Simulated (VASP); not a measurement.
# Al16HNO23 (a cell with a defect) in VASP: further runs, part 3 of 3

VASP 6.6.1.

### Step 4. Relaxation of the atoms, PBE, collinear spin

Input file INCAR:

```
SYSTEM = Al16HNO23
ALGO     = Normal         ! electronic algorithm
EDIFF    = 1E-7           ! SCF threshold, eV
EDIFFG   = -0.03          ! ionic threshold
ENCUT    = 520            ! plane-wave cutoff, eV
GGA      = PE             ! functional
GGA_COMPAT= .FALSE.      
IBRION   = 2              ! ionic algorithm
ISIF     = 2              ! what is computed and relaxed
ISMEAR   = 0              ! smearing method
ISPIN    = 2              ! spin polarisation
ISYM     = -1           
KPAR     = 1            
LASPH    = .TRUE.         ! aspherical terms in the spheres
LCHARG   = .FALSE.        ! write CHGCAR
LORBIT   = 11             ! projections on sites
LREAL    = Auto         
LWAVE    = .FALSE.        ! write WAVECAR
MAGMOM   = 0.01 0.01 0.01 0.01 0.01 0.01 0.01 0.01 0.01 0.01 0.01 0.01 0.01 0.01 0.01 0.01 0.02 0.01 0.02 0.02 0.01 0.01 0.02 0.02 0.02 0.01 0.01 0.01 0.01 0.02 0.01 0.01 0.02 0.01 0.01 0.02 0.01 0.01 0.01 0.01 0 ! initial moments
NELECT   = 193.0        
NELM     = 200            ! most SCF steps
NELMIN   = 4            
NSW      = 100            ! ionic steps
NUPDOWN  = 1.0            ! fixed moment
PREC     = Accurate       ! precision mode
SIGMA    = 0.01           ! smearing width, eV
```

Input file KPOINTS:

```
explicit points
1
Reciprocal
  0.25000000   0.25000000   0.25000000 1
```

Input file POSCAR:

```
Al16HNO23
1.0
    2.4039417600      1.3879164200      4.3742070900
   -4.8078835200      2.7758328500      8.7484141900
    0.0000000000     -5.5516656900      8.7484141900
Al O N H
16 23 1 1
Direct
    0.6478877100      0.3239438500      0.3239438500
    0.8521122900      0.4260561500      0.4260561500
    0.1478877100      0.0739438500      0.0739438500
    0.3521122900      0.1760561500      0.1760561500
    0.6478877100      0.3239438500      0.8239438500
    0.8521122900      0.4260561500      0.9260561500
    0.1478877100      0.0739438500      0.5739438500
    0.3521122900      0.1760561500      0.6760561500
    0.6478877100      0.8239438500      0.3239438500
    0.8521122900      0.9260561500      0.4260561500
    0.1478877100      0.5739438500      0.0739438500
    0.3521122900      0.6760561500      0.1760561500
    0.6478877100      0.8239438500      0.8239438500
    0.8521122900      0.9260561500      0.9260561500
    0.1478877100      0.5739438500      0.5739438500
    0.3521122900      0.6760561500      0.6760561500
    0.4438508600      0.0280745700      0.3750000000
    0.9438508600      0.1250000000      0.2780745700
    0.0561491400      0.3750000000      0.2219254300
    0.7500000000      0.2219254300      0.0280745700
    0.2500000000      0.2780745700      0.4719254300
    0.5561491400      0.4719254300      0.1250000000
    0.4438508600      0.0280745700      0.8750000000
    0.9438508600      0.1250000000      0.7780745700
    0.0561491400      0.3750000000      0.7219254300
    0.7500000000      0.2219254300      0.5280745700
    0.2500000000      0.2780745700      0.9719254300
    0.4438508600      0.5280745700      0.3750000000
    0.9438508600      0.6250000000      0.2780745700
    0.0561491400      0.8750000000      0.2219254300
    0.7500000000      0.7219254300      0.0280745700
    0.2500000000      0.7780745700      0.4719254300
    0.5561491400      0.9719254300      0.1250000000
    0.4438508600      0.5280745700      0.8750000000
    0.9438508600      0.6250000000      0.7780745700
    0.0561491400      0.8750000000      0.7219254300
    0.7500000000      0.7219254300      0.5280745700
    0.2500000000      0.7780745700      0.9719254300
    0.5561491400      0.9719254300      0.6250000000
    0.5561491400      0.4719254300      0.6250000000
    0.3934160000      0.4971540000      0.7343950000
```

The run is started by

```bash
$ cat potpaw_PBE.64/Al/POTCAR potpaw_PBE.64/O/POTCAR potpaw_PBE.64/N/POTCAR potpaw_PBE.64/H/POTCAR > POTCAR
$ mpirun -np 4 vasp_std > vasp.out
```

Wall time 20 min (4 MPI ranks of Intel Xeon 6975P-C (Granite Rapids), shared host); peak memory 0.33 GiB.

The run converged. Its results:

| Item | Value |
| --- | --- |
| Free energy | -289.5486 eV |
| Energy gained by relaxing | 58.5 meV/atom |
| Ionic steps | 38 |
| Largest force after relaxing | 0.021 eV/Å |
| Net moment | 1.00 μB per cell |
| Valence electrons inside the program's atomic spheres | Al 0.71, 0.73, 0.72 (each value once); O 5.19, 5.18, 5.17 (each value once); N 3.97; H 0.73 |

Forces in eV/Å, atoms in the order of the input:
```
Al   0.013  0.003 -0.002
Al  -0.005  0.004 -0.001
Al  -0.003 -0.002  0.009
Al   0.000 -0.005 -0.003
Al  -0.007  0.001  0.002
Al   0.002  0.003 -0.006
Al   0.005  0.017 -0.004
Al   0.002  0.009  0.002
Al  -0.007 -0.002  0.004
Al  -0.002  0.004 -0.005
Al   0.009 -0.003 -0.005
Al   0.003 -0.010  0.004
Al   0.002  0.004 -0.004
Al   0.002 -0.012  0.002
Al  -0.001 -0.005  0.003
Al  -0.005  0.008 -0.002
O   -0.002 -0.001 -0.001
O    0.001  0.000  0.004
O   -0.003  0.000  0.001
O    0.002  0.011  0.002
O   -0.003 -0.004  0.001
O    0.002 -0.005  0.010
O    0.004  0.006 -0.001
O    0.001 -0.003 -0.002
O   -0.001 -0.008  0.002
O   -0.003 -0.003  0.001
O   -0.006  0.000 -0.006
O   -0.009 -0.003 -0.002
O   -0.005  0.002 -0.004
O    0.004  0.008 -0.005
O   -0.005 -0.001  0.002
O    0.007 -0.008  0.008
O    0.002  0.004 -0.004
O    0.001  0.004 -0.001
O   -0.003 -0.001  0.003
O   -0.003 -0.006  0.002
O    0.000 -0.005 -0.001
O   -0.003  0.006 -0.002
O   -0.003 -0.007  0.001
N    0.001 -0.009 -0.002
H    0.018  0.010 -0.001
```

The path:
| step | energy change (eV) | largest force (eV/Å) | pressure (GPa) |
| --- | --- | --- | --- |
| 1 | 0.0000 | 4.6470 | 13.59 |
| 2 | -0.5310 | 3.1397 | 13.94 |
| 3 | -0.6787 | 1.7396 | 13.59 |
| 4 | -0.8670 | 2.4859 | 13.23 |
| 5 | -0.8700 | 2.1730 | 13.26 |
| 6 | -1.0264 | 1.2523 | 13.36 |
| 7 | -1.0558 | 1.3849 | 13.48 |
| 8 | -1.2335 | 1.0344 | 13.31 |
| 9 | -1.2730 | 1.4572 | 13.22 |
| 10 | -1.4209 | 1.0919 | 13.29 |
| 11 | -1.4760 | 1.4575 | 13.40 |
| 12 | -1.6642 | 1.3030 | 13.26 |
| 13 | -1.7297 | 1.7030 | 13.19 |
| 14 | -1.8856 | 1.2040 | 13.22 |
| 15 | -1.9966 | 1.5455 | 13.34 |
| 16 | -2.1323 | 1.2051 | 12.94 |
| 17 | -2.1327 | 1.2870 | 12.92 |
| 18 | -2.2525 | 0.6695 | 12.87 |
| 19 | -2.2758 | 0.5933 | 12.87 |
| 20 | -2.3263 | 0.3842 | 12.87 |
| 21 | -2.3369 | 0.6567 | 12.90 |
| 22 | -2.3637 | 0.5776 | 12.74 |
| 23 | -2.3638 | 0.6131 | 12.73 |
| 24 | -2.3811 | 0.3038 | 12.80 |
| 25 | -2.3814 | 0.2220 | 12.79 |
| 26 | -2.3899 | 0.1078 | 12.78 |
| 27 | -2.3906 | 0.1097 | 12.77 |
| 28 | -2.3944 | 0.1393 | 12.74 |
| 29 | -2.3946 | 0.2011 | 12.73 |
| 30 | -2.3954 | 0.2610 | 12.79 |
| 31 | -2.3961 | 0.0782 | 12.77 |
| 32 | -2.3970 | 0.0477 | 12.76 |
| 33 | -2.3971 | 0.0441 | 12.75 |
| 34 | -2.3975 | 0.0425 | 12.75 |
| 35 | -2.3975 | 0.0528 | 12.75 |
| 36 | -2.3977 | 0.0863 | 12.76 |
| 37 | -2.3977 | 0.0528 | 12.76 |
| 38 | -2.3979 | 0.0206 | 12.75 |

Final structure:
```
CELL_PARAMETERS angstrom
2.40394 1.38792 4.37421
-4.80788 2.77583 8.74841
0.00000 -5.55167 8.74841
ATOMIC_POSITIONS crystal
Al 0.64552 0.32753 0.32488
Al 0.85914 0.42834 0.42390
Al 0.14967 0.07657 0.07484
Al 0.35026 0.17931 0.17812
Al 0.66097 0.32503 0.83133
Al 0.85246 0.43194 0.92965
Al 0.14452 0.07502 0.57551
Al 0.35195 0.17643 0.67529
Al 0.64221 0.82648 0.32563
Al 0.84639 0.93215 0.42538
Al 0.14527 0.57817 0.07502
Al 0.34980 0.68058 0.17645
Al 0.64501 0.82793 0.82518
Al 0.85187 0.92925 0.92703
Al 0.13944 0.58497 0.56764
Al 0.34617 0.67363 0.68121
O 0.44162 0.03065 0.37613
O 0.94242 0.12897 0.27823
O 0.05527 0.37852 0.22315
O 0.75143 0.22524 0.03080
O 0.25381 0.27801 0.47190
O 0.55389 0.47597 0.12687
O 0.44372 0.03170 0.87524
O 0.94621 0.12653 0.78054
O 0.05928 0.37823 0.72273
O 0.75031 0.22248 0.52759
O 0.25256 0.28161 0.97411
O 0.44012 0.53146 0.37377
O 0.94189 0.62887 0.27780
O 0.05230 0.87881 0.22327
O 0.74804 0.72592 0.02889
O 0.24116 0.78339 0.47167
O 0.55439 0.97545 0.12596
O 0.44455 0.53117 0.87903
O 0.93604 0.63040 0.77987
O 0.05482 0.87659 0.72365
O 0.74050 0.72425 0.52891
O 0.24803 0.78157 0.97363
O 0.55401 0.97357 0.62616
N 0.55648 0.46639 0.62923
H 0.44994 0.37808 0.68821
```

Caveat: the cell carries a net charge on a neutralising background, which shifts energy and pressure; the cell is charged against a uniform background, so pressure and absolute levels hang on convention; the total moment is fixed, so each spin has its own Fermi level and the state may be an excited one.

### Step 5. Relaxation of the atoms, PBE, collinear spin

Input file INCAR:

```
SYSTEM = Al16HNO23
PREC = Accurate ; ENCUT = 520
EDIFF = 1E-7 ; ISMEAR = 0
SIGMA = 0.01 ; LREAL = Auto
LASPH = .True. ; NELM = 200
ALGO = Normal ; ISIF = 2
LWAVE = .False. ; LCHARG = .False.
ISPIN = 2 ; MAGMOM = 0 0 0 0 0 0 0 0 0 0 0 0 0 0 0 0 0.01 0.01 0 0 0.05 0 0 0.04 0.02 0.09 0 0.01 0 0 0.01 0.04 0 0.02 0.09 0 0.01 0.01 0.02 0.15 0
LORBIT = 11 ; NUPDOWN = 1.0
GGA = PE ; IBRION = 2
NSW = 100 ; EDIFFG = -0.03
NELECT = 191.0 ; GGA_COMPAT = .False.
NELMIN = 4 ; ISYM = -1
KPAR = 1
```

KPOINTS is that of step 4.

POSCAR is that of step 4.

The run is started by

```bash
$ cat potpaw_PBE.64/Al/POTCAR potpaw_PBE.64/O/POTCAR potpaw_PBE.64/N/POTCAR potpaw_PBE.64/H/POTCAR > POTCAR
$ mpirun -np 4 vasp_std > vasp.out
```

Wall time 21 min (4 MPI ranks of Intel Xeon 6975P-C (Granite Rapids), shared host); peak memory 0.33 GiB.

The run converged. Its results:

* Free energy: -308.3399 eV
* Energy gained by relaxing: 64.1 meV/atom
* Ionic steps: 42
* Largest force after relaxing: 0.021 eV/Å
* Net moment: 1.00 μB per cell
* Site moments: Al -0.00, +0.00 (each value once); O +0.01, +0.00, +0.05, +0.04, +0.02, +0.08, +0.03, +0.09 (each value once); N +0.36; H -0.00 μB
* Valence electrons inside the program's atomic spheres: Al 0.69, 0.71, 0.72, 0.68, 0.70 (each value once); O 5.17, 5.18, 5.15, 5.16, 5.14 (each value once); N 3.84; H 0.72

Forces in eV/Å, atoms in the order of the input:
```
Al   0.005  0.004 -0.003
Al  -0.009  0.000 -0.007
Al  -0.001  0.002  0.004
Al   0.003  0.010  0.005
Al  -0.005 -0.001  0.003
Al   0.002 -0.003  0.007
Al   0.003 -0.005 -0.006
Al  -0.005 -0.003  0.003
Al   0.007  0.002 -0.003
Al  -0.010 -0.002 -0.008
Al   0.009 -0.006 -0.006
Al   0.004 -0.009 -0.003
Al  -0.009 -0.008  0.006
Al   0.004  0.013 -0.001
Al   0.003 -0.011 -0.005
Al   0.008 -0.011  0.008
O    0.006  0.003 -0.003
O    0.001 -0.004  0.003
O    0.003 -0.003 -0.005
O    0.002 -0.004  0.003
O    0.002  0.000 -0.005
O   -0.001  0.001 -0.001
O   -0.004  0.001  0.002
O   -0.003  0.006  0.001
O   -0.002  0.004 -0.001
O   -0.004 -0.002 -0.001
O    0.005  0.001  0.016
O    0.000 -0.004 -0.003
O   -0.005 -0.007 -0.011
O    0.004 -0.003 -0.003
O   -0.002  0.001 -0.003
O   -0.008 -0.004 -0.003
O    0.001  0.003  0.001
O   -0.009  0.002  0.000
O    0.003  0.013  0.001
O   -0.005  0.001  0.004
O   -0.002  0.001  0.001
O   -0.005  0.003  0.002
O    0.000  0.002 -0.005
N   -0.004  0.006  0.003
H    0.014  0.011  0.011
```

Step by step:
| step | energy change (eV) | largest force (eV/Å) | pressure (GPa) |
| --- | --- | --- | --- |
| 1 | 0.0000 | 5.6937 | -1.87 |
| 3 | -1.1397 | 2.1035 | -1.73 |
| 5 | -1.4043 | 1.9306 | -2.11 |
| 7 | -1.5893 | 1.0420 | -1.93 |
| 9 | -1.7267 | 0.7902 | -1.96 |
| 11 | -1.8243 | 0.6177 | -1.97 |
| 13 | -1.9029 | 0.6991 | -1.92 |
| 15 | -1.9527 | 1.0474 | -2.06 |
| 17 | -2.0168 | 0.6757 | -1.91 |
| 19 | -2.1299 | 1.5134 | -2.16 |
| 21 | -2.1916 | 1.7488 | -2.25 |
| 23 | -2.3499 | 1.2226 | -2.04 |
| 25 | -2.4623 | 0.9954 | -2.43 |
| 27 | -2.5571 | 0.3284 | -2.48 |
| 29 | -2.5972 | 0.5008 | -2.45 |
| 31 | -2.6116 | 0.3809 | -2.56 |
| 33 | -2.6204 | 0.1207 | -2.51 |
| 35 | -2.6252 | 0.0992 | -2.53 |
| 37 | -2.6282 | 0.0763 | -2.56 |
| 39 | -2.6290 | 0.1040 | -2.54 |
| 41 | -2.6294 | 0.0570 | -2.56 |
| 42 | -2.6297 | 0.0212 | -2.56 |

Final structure:
```cif
data_structure
_symmetry_space_group_name_H-M 'P 1'
_symmetry_Int_Tables_number 1
_cell_length_a 5.1806
_cell_length_b 10.3613
_cell_length_c 10.3613
_cell_angle_alpha 55.294
_cell_angle_beta 55.294
_cell_angle_gamma 55.294
_cell_volume 350.27
loop_
_atom_site_label
_atom_site_type_symbol
_atom_site_fract_x
_atom_site_fract_y
_atom_site_fract_z
_atom_site_occupancy
Al1 Al 0.64227 0.32835 0.32329 1
Al2 Al 0.86097 0.43148 0.41393 1
Al3 Al 0.15030 0.07590 0.07597 1
Al4 Al 0.34770 0.17835 0.18044 1
Al5 Al 0.65806 0.32142 0.83938 1
Al6 Al 0.85565 0.42977 0.93099 1
Al7 Al 0.14309 0.07716 0.57556 1
Al8 Al 0.34894 0.17597 0.67682 1
Al9 Al 0.64442 0.82703 0.32421 1
Al10 Al 0.84773 0.93261 0.42501 1
Al11 Al 0.14866 0.57941 0.07231 1
Al12 Al 0.35061 0.68163 0.17455 1
Al13 Al 0.64544 0.82944 0.82524 1
Al14 Al 0.84983 0.92969 0.92816 1
Al15 Al 0.13050 0.58554 0.56512 1
Al16 Al 0.34247 0.68309 0.68103 1
O1 O 0.43934 0.03123 0.37774 1
O2 O 0.94161 0.12857 0.28079 1
O3 O 0.05490 0.37985 0.22095 1
O4 O 0.75029 0.22506 0.03310 1
O5 O 0.24666 0.28079 0.47225 1
O6 O 0.55384 0.47673 0.12563 1
O7 O 0.44196 0.03275 0.87562 1
O8 O 0.94476 0.12740 0.78096 1
O9 O 0.06181 0.37772 0.72270 1
O10 O 0.74492 0.22502 0.52906 1
O11 O 0.25172 0.28060 0.97607 1
O12 O 0.43932 0.53201 0.37352 1
O13 O 0.94162 0.63001 0.27667 1
O14 O 0.05282 0.87843 0.22442 1
O15 O 0.75054 0.72579 0.02682 1
O16 O 0.24818 0.77768 0.47445 1
O17 O 0.55409 0.97519 0.12673 1
O18 O 0.44970 0.53285 0.87522 1
O19 O 0.95644 0.62477 0.77565 1
O20 O 0.05087 0.88006 0.72322 1
O21 O 0.73763 0.72484 0.52906 1
O22 O 0.25116 0.78189 0.97128 1
O23 O 0.55554 0.97369 0.62606 1
N1 N 0.56669 0.45336 0.63421 1
H1 H 0.44036 0.37403 0.69021 1
```

Caveat: the cell carries a net charge on a neutralising background, which shifts energy and pressure; the cell is charged against a uniform background, so pressure and absolute levels hang on convention; the total moment is fixed, so each spin has its own Fermi level and the state may be an excited one.
